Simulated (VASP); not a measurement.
# Hf4Ti (Im-3m) in VASP: further runs, part 2 of 2

VASP 6.6.1. The steps go on from the part before.

## Step 4: Single point, PBE

This run uses another cell than the first one, of 17.78 Å³/atom.

INCAR reads:

```
ALGO = Normal ; EDIFF = 1E-6
ENCUT = 520 ; GGA = PE
ISIF = 2 ; ISMEAR = 0
LASPH = True ; LCHARG = False
LREAL = False ; LWAVE = False
NBANDS = 34 ; NELM = 100
PREC = Accurate ; SIGMA = 0.1
```

KPOINTS reads:

```
k-points
0
Gamma
  4 4 4
```

POSCAR reads:

```
Hf4Ti
1.0
   -2.8113270900      2.8113270900      2.8113270900
    2.8113270900     -2.8113270900      2.8113270900
    2.8113270900      2.8113270900     -2.8113270900
Hf Ti
4 1
Direct
    0.0000000000      0.0000000000      0.5000000000
    0.5000000000      0.0000000000      0.0000000000
    0.5000000000      0.5000000000      0.5000000000
    0.0000000000      0.5000000000      0.0000000000
    0.0000000000      0.0000000000      0.0000000000
```

Potentials or basis: VASP PAW PBE potentials, release 64 (Hf_pv, Ti_sv).

On the command line:

```sh
> cat potpaw_PBE.64/Hf_pv/POTCAR potpaw_PBE.64/Ti_sv/POTCAR > POTCAR
> mpirun -np 1 vasp_std > vasp.out
```

OUTCAR:

```text
EDIFF = 1E-6
   ENCUT = 520
   GGA = PE
   ISIF = 2
   ISMEAR = 0
   LASPH = True
   LREAL = False
   NELM = 100
   PREC = Accurate

 ion  position               nearest neighbor table
   1  0.000  0.000  0.500-   5 2.43   5 2.43   4 2.81   2 2.81   3 2.81   4 2.81   2 2.81   3 2.81

   2  0.500  0.000  0.000-   5 2.43   5 2.43   4 2.81   1 2.81   3 2.81   3 2.81   1 2.81   4 2.81

   3  0.500  0.500  0.500-   5 2.43   5 2.43   4 2.81   1 2.81   2 2.81   4 2.81   1 2.81   2 2.81

   4  0.000  0.500  0.000-   5 2.43   5 2.43   3 2.81   1 2.81   2 2.81   1 2.81   3 2.81   2 2.81

   5  0.000  0.000  0.000-   1 2.43   2 2.43   3 2.43   4 2.43   1 2.43   4 2.43   2 2.43   3 2.43

  LATTYP: Found a body centered cubic cell.
 ALAT       =     5.6226541800

  Lattice vectors:

 A1 = (  -2.8113270900,   2.8113270900,   2.8113270900)
 A2 = (   2.8113270900,  -2.8113270900,   2.8113270900)
 A3 = (   2.8113270900,   2.8113270900,  -2.8113270900)

Analysis of symmetry for initial positions (statically):
=====================================================================
 Subroutine PRICEL returns:
 Original cell was already a primitive cell.

 Routine SETGRP: Setting up the symmetry group for a
 body centered cubic supercell.

 Subroutine GETGRP returns: Found 48 space group operations
 (whereof 48 operations were pure point group operations)
 out of a pool of 48 trial point group operations.

The static configuration has the point symmetry O_h .

Analysis of symmetry for dynamics (positions and initial velocities):
=====================================================================
 Subroutine PRICEL returns:
 Original cell was already a primitive cell.

 Routine SETGRP: Setting up the symmetry group for a
[... 111 lines left out ...]
   EFERMI_NEDOS =   21; number of points for ismear=-14 and -15
   IALGO  =     38    algorithm
   IMIX   =      4    mixing-type and parameters
     AMIX     =   0.40;   BMIX     =  1.00
     AMIX_MAG =   1.60;   BMIX_MAG =  1.00
  volume/ion in A,a.u.               =      17.78       119.96
  Fermi-wavevector in a.u.,A,eV,Ry     =   1.369235  2.587478 25.508253  1.874804
  Thomas-Fermi vector in A             =   2.495128
   LORBIT       =      0    0 simple, 1 ext, 2 COOP (PROOUT), +10 PAW based schemes
   GGA     = PE    functional components
   LHFCALC =     F    Hartree Fock is set to
   AEXX    =    0.0000 exact exchange contribution
   IVDW    =     0    specifies the selected vdW correction
   LEPSILON=     F    determine dielectric tensor
   LRPA    =     F    only Hartree local field effects (RPA)
 non-spin polarized calculation
 Gauss-broadening in eV      SIGMA  =   0.10
  energy-cutoff  :      520.00
  volume of cell :       88.88
 maximum number of plane-waves:      2454
   NGX = 19   NGY = 19   NGZ = 19

 number of electron      52.0000004 magnetization

 Free energy of the ion-electron system (eV)
  ---------------------------------------------------
  ext. energy  EPLUGINS =         0.00000000
  ---------------------------------------------------
  free energy    TOTEN  =       -39.23590995 eV

  energy without entropy =      -39.18742398  energy(sigma->0) =      -39.21166696

 E-fermi :   6.4643     XC(G=0): -12.0157

 val. band max:        6.3904526044   @ k =   0.5000   0.5000   0.2500
 cond. band min:       6.4676088829   @ k =   0.2500   0.2500   0.0000
 fundamental gap:      0.0771562785
 Fermi energy:         6.4643379711

 k-point     1 :       0.0000    0.0000    0.0000
  band No.  band energies     occupation
      1     -48.9443      2.00000
      2     -26.3235      2.00000
      3     -26.3235      2.00000
      4     -26.3235      2.00000
      5     -24.0252      2.00000
      6     -24.0252      2.00000
[... 285 lines left out ...]
     33       9.0629      0.00000
     34       9.5763      0.00000

------------------------ aborting loop because EDIFF is reached ----------------------------------------

  FORCE on cell =-STRESS in cart. coord.  units (eV):
  Direction    XX          YY          ZZ          XY          YZ          ZX
  --------------------------------------------------------------------------------------
  -------------------------------------------------------------------------------------
  Total       22.9910171     22.9910171     22.9910171      0.0000000      0.0000000     -0.0000000
  in kB      414.4523854    414.4523854    414.4523854      0.0000000      0.0000000     -0.0000000
  external PRESSURE =     414.4523854 kB  Pullay stress =       0.0000000 kB

 VOLUME and BASIS-vectors are now :
 -----------------------------------------------------------------------------
  energy-cutoff  :      520.00
  volume of cell :       88.88
      direct lattice vectors                 reciprocal lattice vectors
    -2.811327090  2.811327090  2.811327090     0.000000000  0.177851948  0.177851948
     2.811327090 -2.811327090  2.811327090     0.177851948  0.000000000  0.177851948
     2.811327090  2.811327090 -2.811327090     0.177851948  0.177851948  0.000000000

 POSITION                                       TOTAL-FORCE (eV/Angst)
 -----------------------------------------------------------------------------------
      1.40566      1.40566     -1.40566         0.000000      0.000000      0.000000
     -1.40566      1.40566      1.40566         0.000000      0.000000      0.000000
      1.40566      1.40566      1.40566         0.000000      0.000000      0.000000
      1.40566     -1.40566      1.40566        -0.000000     -0.000000     -0.000000
      0.00000      0.00000      0.00000         0.000000     -0.000000     -0.000000
 -----------------------------------------------------------------------------------
    total drift:                                0.000000     -0.000000      0.000000

  FREE ENERGIE OF THE ION-ELECTRON SYSTEM (eV)
  ---------------------------------------------------
  free  energy   TOTEN  =       -39.2359099455 eV

  energy  without entropy=      -39.1874239836  energy(sigma->0) =      -39.21166696
```

stdout:

```text
POSCAR found type information on POSCAR HfTi
 POSCAR found :  2 types and       5 ions
 scaLAPACK will be used
 LDA part: xc-table for (Slater+PW92), standard interpolation
 POSCAR, INCAR and KPOINTS ok, starting setup
 FFT: planning ... GRIDC
 FFT: planning ... GRID_SOFT
 FFT: planning ... GRID
 WAVECAR not read
 entering main loop
```

Wall time 24 s (1 thread of Intel Xeon Platinum 8488C (Sapphire Rapids), shared host); peak memory 0.2 GiB.

What came out:

```yaml
Free_energy: -39.2359 eV
Pressure: 41.4 GPa
Band_gap_on_the_k_mesh: zero (bands 26 and 27 overlap by 2.25 eV)
```

Levels at points of the mesh, in eV from the Fermi level:
| k point | band 22 | band 23 | band 24 | band 25 | band 26 | band 27 | band 28 | band 29 |
| --- | --- | --- | --- | --- | --- | --- | --- | --- |
| (0.00, 0.00, 0.00) | -2.93 | -2.93 | -2.36 | -2.36 | 1.25 | 1.25 | 1.25 | 4.10 |
| (0.50, 0.00, 0.00) | -1.71 | -1.33 | -0.72 | 0.16 | 0.31 | 0.34 | 0.35 | 0.68 |
| (0.50, 0.50, 0.50) | -1.60 | -1.04 | -1.04 | -1.00 | -1.00 | -1.00 | 0.93 | 1.77 |

Caveat: the k points lie up to 0.40 Å⁻¹ apart, too coarse for converged energies and pressures of a metal; spin-orbit coupling is left out, which moves the levels of the heavy elements.

## Step 5: The runs side by side

| task | cell | k mesh | cutoff (eV) | gap on the mesh (eV) | pressure (GPa) |
| --- | --- | --- | --- | --- | --- |
| single point | a = 5.448 Å, angles 109.5°, 5 atoms | 8 × 8 × 8 | 520 | none | -0.4 |
| relaxation of cell and atoms | relaxed from a = 5.440 Å, angles 109.5°, 5 atoms | 8 × 8 × 8 | 600 | none | -0.1 |
| single point | a = 4.869 Å, angles 109.5°, 5 atoms | 4 × 4 × 4 | 520 | none | 41.4 |

Alike in all rows: level PBE; potentials or basis VASP PAW PBE potentials, release 64 (Hf_pv, Ti_sv); no spin polarisation; smearing gaussian 0.1 eV.

Caveats: some runs use coarse meshes; spin-orbit coupling is left out, which moves the levels of the heavy elements; the relaxation stopped at its first step, so nothing moved (at least some runs).

Absolute energies hang on the potentials; compare differences alone.

The gap in the log of VASP goes by the Fermi energy; the results here count the filled bands.